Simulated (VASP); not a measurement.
# Re (Fm-3m) in VASP: relaxation of cell and atoms with PBEsol

Aim: the relaxation of cell and atoms of Re with PBEsol.

Program: VASP 6.6.1. These are calculated values, not measurements. Logs are shortened: lines on timing, memory, paths and dates and some standing lists are left out, and cuts for length are marked.

### Step 1. The cell of the first run

It takes space group Fm-3m (No. 225, cubic). Conventional cell: a = 3.890 Å, b = 3.890 Å, c = 3.890 Å, α = 90.00°, β = 90.00°, γ = 90.00°. Re (site symmetry m-3m) has 12 Re at 2.75 Å within 3.6 Å.

This isn't the form of Re at room conditions, which is hcp.

### Step 2. Relaxation of cell and atoms, PBEsol

Contents of INCAR:

```
SYSTEM = Re
PREC = Accurate
ENCUT = 500
EDIFF = 1E-7
ISMEAR = 0
SIGMA = 0.1
LREAL = .FALSE.
LASPH = .TRUE.
NELM = 300
ALGO = All
ISIF = 3
LWAVE = .FALSE.
LCHARG = .FALSE.
GGA = PS
IBRION = 2
NSW = 80
EDIFFG = -0.02
GGA_COMPAT = .FALSE.
NELMIN = 4
ISEARCH = 1
KPAR = 4
```

Contents of KPOINTS:

```
regular mesh
0
G
  18 18 18
  0 0 0
```

Contents of POSCAR:

```
Re
1.0
    0.0000000000      1.9450000000      1.9450000000
    1.9450000000      0.0000000000      1.9450000000
    1.9450000000      1.9450000000      0.0000000000
Re
1
Direct
    0.0000000000      0.0000000000      0.0000000000
```

Potentials or basis: VASP PAW PBE potentials, release 64 (Re).

Started as:

```console
> cat potpaw_PBE.64/Re/POTCAR > POTCAR
> mpirun -np 4 vasp_std > vasp.out
```

OUTCAR:

```text
SYSTEM = Re
   PREC = Accurate
   ENCUT = 500
   EDIFF = 1E-7
   ISMEAR = 0
   LREAL = .FALSE.
   LASPH = .TRUE.
   NELM = 300
   ISIF = 3
   GGA = PS
   IBRION = 2
   NSW = 80
   EDIFFG = -0.02
   NELMIN = 4

 ion  position               nearest neighbor table
   1  0.000  0.000  0.000-

  LATTYP: Found a face centered cubic cell.
 ALAT       =     3.8900000000

  Lattice vectors:

 A1 = (   0.0000000000,   1.9450000000,   1.9450000000)
 A2 = (   1.9450000000,   0.0000000000,   1.9450000000)
 A3 = (   1.9450000000,   1.9450000000,   0.0000000000)

Analysis of symmetry for initial positions (statically):
=====================================================================
 Subroutine PRICEL returns:
 Original cell was already a primitive cell.

 Routine SETGRP: Setting up the symmetry group for a
 face centered cubic supercell.

 Subroutine GETGRP returns: Found 48 space group operations
 (whereof 48 operations were pure point group operations)
 out of a pool of 48 trial point group operations.

The static configuration has the point symmetry O_h .

Analysis of symmetry for dynamics (positions and initial velocities):
=====================================================================
 Subroutine PRICEL returns:
 Original cell was already a primitive cell.

 Routine SETGRP: Setting up the symmetry group for a
 face centered cubic supercell.

 Subroutine GETGRP returns: Found 48 space group operations
 (whereof 48 operations were pure point group operations)
 out of a pool of 48 trial point group operations.

The dynamic configuration has the point symmetry O_h .

 Subroutine INISYM returns: Found 48 space group operations
 (whereof 48 operations are pure point group operations),
 and found     1 'primitive' translations

----------------------------------------------------------------------------------------

                                     Primitive cell

  volume of cell :      14.7160

  direct lattice vectors                    reciprocal lattice vectors
     0.000000000  1.945000000  1.945000000    -0.257069409  0.257069409  0.257069409
     1.945000000  0.000000000  1.945000000     0.257069409 -0.257069409  0.257069409
     1.945000000  1.945000000  0.000000000     0.257069409  0.257069409 -0.257069409

  length of vectors
     2.750645379  2.750645379  2.750645379     0.445257277  0.445257277  0.445257277

  position of ions in fractional coordinates (direct lattice)
     0.000000000  0.000000000  0.000000000

  ion indices of the primitive-cell ions
   primitive index   ion index
                 1           1

----------------------------------------------------------------------------------------

 KPOINTS: regular mesh

Automatic generation of k-mesh.
 Grid dimensions read from file:
 generate k-points for:   18   18   18

 Generating k-lattice:

  Cartesian coordinates                     Fractional coordinates (reciprocal lattice)
    -0.014281634  0.014281634  0.014281634     0.055555556  0.000000000  0.000000000
     0.014281634 -0.014281634  0.014281634     0.000000000  0.055555556  0.000000000
     0.014281634  0.014281634 -0.014281634     0.000000000  0.000000000  0.055555556

  Length of vectors
     0.024736515  0.024736515  0.024736515

  Shift w.r.t. Gamma in fractional coordinates (k-lattice)
     0.000000000  0.000000000  0.000000000

 Subroutine IBZKPT returns following result:
 ===========================================

 Found    195 irreducible k-points:

 Following reciprocal coordinates:
            Coordinates               Weight
  0.000000  0.000000  0.000000      1.000000
  0.055556  0.000000  0.000000      8.000000
  0.111111  0.000000  0.000000      8.000000
  0.166667  0.000000  0.000000      8.000000
  0.222222  0.000000  0.000000      8.000000
  0.277778  0.000000  0.000000      8.000000
[... 16 lines left out ...]
 -0.277778  0.055556  0.000000     24.000000
 -0.222222  0.055556  0.000000     24.000000
 [... further k-points ...]
   k-points           NKPTS =    195   k-points in BZ     NKDIM =    195   number of bands    NBANDS=      7
   number of dos      NEDOS =    301   number of ions     NIONS =      1
   total plane-waves  NPLWV =   8000
   dimension x,y,z NGX =    20 NGY =   20 NGZ =   20
   dimension x,y,z NGXF=    40 NGYF=   40 NGZF=   40
   ions per type =               1
   NGX,Y,Z   is equivalent  to a cutoff of  12.09, 12.09, 12.09 a.u.
   NGXF,Y,Z  is equivalent  to a cutoff of  24.18, 24.18, 24.18 a.u.
 SYSTEM =  Re
   PREC   = accura    normal or accurate (medium, high low for compatibility)
   ISTART =      0    job   : 0-new  1-cont  2-samecut
   ICHARG =      2    charge: 1-file 2-atom 10-const
   ISPIN  =      1    spin polarized calculation?
   LNONCOLLINEAR =      F non collinear calculations
   LSORBIT =      F    spin-orbit coupling
   LASPH  =      T    aspherical Exc in radial PAW
   ENCUT  =  500.0 eV  36.75 Ry    6.06 a.u.   5.02  5.02  5.02*2*pi/ulx,y,z
   NELM   =    300;   NELMIN=  4; NELMDL= -5     # of ELM steps
   EDIFF  = 0.1E-06   stopping-criterion for ELM
   LREAL  =      F    real-space projection
   EDIFFG = -.2E-01   stopping-criterion for IOM
   NSW    =     80    number of steps for IOM
   IBRION =      2    ionic relax: 0-MD 1-quasi-New 2-CG
   NFREE  =      1    steps in history (QN), initial steepest desc. (CG)
   ISIF   =      3    stress and relaxation
   ISYM   =      2    0-nonsym 1-usesym 2-fastsym
   POTIM  = 0.5000    time-step for ionic-motion
   TEBEG  =    0.0;   TEEND  =   0.0 temperature during run
   PSTRESS=    0.0 pullay stress
   NELECT =       7.0000    total number of electrons
   NUPDOWN=      -1.0000    fix difference up-down
   EMIN   =  10.00;   EMAX   =-10.00  energy-range for DOS
   EFERMI =   0.00;   METHOD = LEGACY
   ISMEAR =     0;   SIGMA  =   0.10  broadening in eV -4-tet -1-fermi 0-gaus
   EFERMI_NEDOS =   21; number of points for ismear=-14 and -15
   IALGO  =     58    algorithm
   IMIX   =      4    mixing-type and parameters
     AMIX     =   0.40;   BMIX     =  1.00
     AMIX_MAG =   1.60;   BMIX_MAG =  1.00
  volume/ion in A,a.u.               =      14.72        99.31
  Fermi-wavevector in a.u.,A,eV,Ry     =   1.277942  2.414961 22.220171  1.633136
  Thomas-Fermi vector in A             =   2.410513
   LORBIT       =      0    0 simple, 1 ext, 2 COOP (PROOUT), +10 PAW based schemes
   GGA     = PS    functional components
   LHFCALC =     F    Hartree Fock is set to
   AEXX    =    0.0000 exact exchange contribution
   IVDW    =     0    specifies the selected vdW correction
   LEPSILON=     F    determine dielectric tensor
   LRPA    =     F    only Hartree local field effects (RPA)
 conjugate gradient relaxation of ions
 non-spin polarized calculation
 Gauss-broadening in eV      SIGMA  =   0.10
  energy-cutoff  :      500.00
  volume of cell :       14.72
 maximum number of plane-waves:       388
   NGX =  9   NGY =  9   NGZ =  9

--------------------------------------- Ionic step        1  -------------------------------------------

 number of electron       7.0000001 magnetization

 Free energy of the ion-electron system (eV)
  ---------------------------------------------------
  ext. energy  EPLUGINS =         0.00000000
  ---------------------------------------------------
  free energy    TOTEN  =       -13.30107750 eV

  energy without entropy =      -13.29675789  energy(sigma->0) =      -13.29891769

------------------------ aborting loop because EDIFF is reached ----------------------------------------

  FORCE on cell =-STRESS in cart. coord.  units (eV):
  Direction    XX          YY          ZZ          XY          YZ          ZX
  --------------------------------------------------------------------------------------
  -------------------------------------------------------------------------------------
  Total       -0.2677822     -0.2677822     -0.2677822     -0.0000000     -0.0000000      0.0000000
  in kB      -29.1543523    -29.1543523    -29.1543523     -0.0000000     -0.0000000      0.0000000
  external PRESSURE =     -29.1543523 kB  Pullay stress =       0.0000000 kB
[... 55 lines left out ...]
  energy  without entropy=      -13.2794640778  energy(sigma->0) =      -13.28151296

--------------------------------------- Ionic step        3  -------------------------------------------

 number of electron       7.0000001 magnetization

 Free energy of the ion-electron system (eV)
  ---------------------------------------------------
  ext. energy  EPLUGINS =         0.00000000
  ---------------------------------------------------
  free energy    TOTEN  =       -13.30208675 eV

  energy without entropy =      -13.29780705  energy(sigma->0) =      -13.29994690

 E-fermi :   8.0675     XC(G=0): -13.8606

 val. band max:        8.0583781445   @ k =  -0.3889   0.4444   0.0556
 cond. band min:       8.0987488536   @ k =  -0.3333   0.2778   0.0000
 fundamental gap:      0.0403707091
 Fermi energy:         8.0674715603

 k-point     1 :       0.0000    0.0000    0.0000
  band No.  band energies     occupation
      1      -2.1379      2.00000
      2       6.1355      2.00000
      3       6.1355      2.00000
      4       6.1355      2.00000
      5       9.3592      0.00000
      6       9.3592      0.00000
      7      22.0378      0.00000
[... 221 lines left out ...]
 k-point    24 :      -0.2222    0.0556    0.0000
  band No.  band energies     occupation
      1       0.1912      2.00000
      2       5.1665      2.00000
      3       6.5994      2.00000
      4       6.7353      2.00000
      5       8.9182      0.00000
      6       9.9868      0.00000
      7      22.4390      0.00000

 [... further k-points ...]

------------------------ aborting loop because EDIFF is reached ----------------------------------------

  FORCE on cell =-STRESS in cart. coord.  units (eV):
  Direction    XX          YY          ZZ          XY          YZ          ZX
  --------------------------------------------------------------------------------------
  -------------------------------------------------------------------------------------
  Total       -0.0026498     -0.0026498     -0.0026498      0.0000000     -0.0000000      0.0000000
  in kB       -0.2906271     -0.2906271     -0.2906271      0.0000000     -0.0000000      0.0000000
  external PRESSURE =      -0.2906271 kB  Pullay stress =       0.0000000 kB
[... 16 lines left out ...]
  FREE ENERGIE OF THE ION-ELECTRON SYSTEM (eV)
  ---------------------------------------------------
  free  energy   TOTEN  =       -13.3020867491 eV

  energy  without entropy=      -13.2978069913  energy(sigma->0) =      -13.29994687

 reached required accuracy - stopping structural energy minimisation
```

Wall time 29 s (4 MPI ranks of Intel Xeon Platinum 8259CL at 2.50GHz (Skylake/Cascade Lake), shared host); peak memory 0.15 GiB.

What came out:

```
Free energy                           : -13.3021 eV
Relaxed volume                        : 14.61 Å³/atom
Relaxed cell                          : a = 2.744 Å, b = 2.744 Å, c = 2.744 Å, α = 60.00°, β = 60.00°, γ = 60.00°
Space group after relaxing (to 0.1 Å) : Fm-3m (No. 225)
Energy gained by relaxing             : 1.0 meV/atom
Ionic steps                           : 3
Pressure after relaxing               : 0.0 GPa
Band gap on the k mesh                : zero (an odd number of electrons rules out a gap without spin polarisation)
```

Step by step:
```tsv
step	energy change (eV)	largest force (eV/Å)	pressure (GPa)	volume (Å³)
1	0.0000	0.0000	-2.92	14.72
2	0.0175	0.0000	13.50	14.15
3	-0.0010	0.0000	-0.03	14.61
```

Final structure:
```cif
data_structure
_symmetry_space_group_name_H-M 'P 1'
_symmetry_Int_Tables_number 1
_cell_length_a 2.7439
_cell_length_b 2.7439
_cell_length_c 2.7439
_cell_angle_alpha 60.000
_cell_angle_beta 60.000
_cell_angle_gamma 60.000
_cell_volume 14.61
loop_
_atom_site_label
_atom_site_type_symbol
_atom_site_fract_x
_atom_site_fract_y
_atom_site_fract_z
_atom_site_occupancy
Re1 Re 0.00000 0.00000 0.00000 1
```

Caveat: the PAW data sets were made with another functional, which shifts forces and pressure a little; spin-orbit coupling is left out, which moves the levels of the heavy elements.

The gap in the log of VASP goes by the Fermi energy; the results here count the filled bands.